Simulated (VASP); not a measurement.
Write the native input for VASP 6.6.1 that does the following.

```
Task                   : single point
Functional             : PBE
Potentials or basis    : VASP PAW PBE potentials, release 64 (Rh_pv)
Cutoff                 : 500 eV
k mesh                 : 13 × 13 × 13
Occupations            : fermi-dirac, width 0.1 eV
Spin                   : no spin polarisation
Dipole correction      : no
Further INCAR settings : ALGO = Normal; EDIFF = 1e-06; NBANDS = 14
```

The structure of Rh lies in POSCAR:

```
Rh
1.0
    2.5373058005      0.0000000000      0.0000000000
    0.0000000000      2.5373058005      0.0000000000
    0.0000000000      0.0000000000      2.5373058005
Rh
1
Direct
    0.0000000000      0.0000000000      0.0000000000
```

This isn't the form of Rh at room conditions, which is fcc.

The input as run:

INCAR

```
ALGO = Normal
EDIFF = 1E-6
ENCUT = 500
GGA = PE
GGA_COMPAT = F
ISIF = 2
ISMEAR = -1
LASPH = T
LCHARG = T
LELF = T
LREAL = F
LVHAR = T
LWAVE = F
NBANDS = 14
NELM = 120
PREC = Accurate
SIGMA = 0.1
```

KPOINTS

```
k-points
0
Gamma
  13 13 13
```

Potentials or basis: VASP PAW PBE potentials, release 64 (Rh_pv).

The run is started by

```console
$ cat potpaw_PBE.64/Rh_pv/POTCAR > POTCAR
$ mpirun -np 1 vasp_std > vasp.out
```

Results of the run:

The pressure is 0.1 GPa and the band gap on the k mesh is zero (an odd number of electrons rules out a gap without spin polarisation).

It took 21 s on 1 thread of Intel(R) Xeon(R) Processor (Emerald Rapids), with other jobs on the host, peak memory 0.13 GiB.
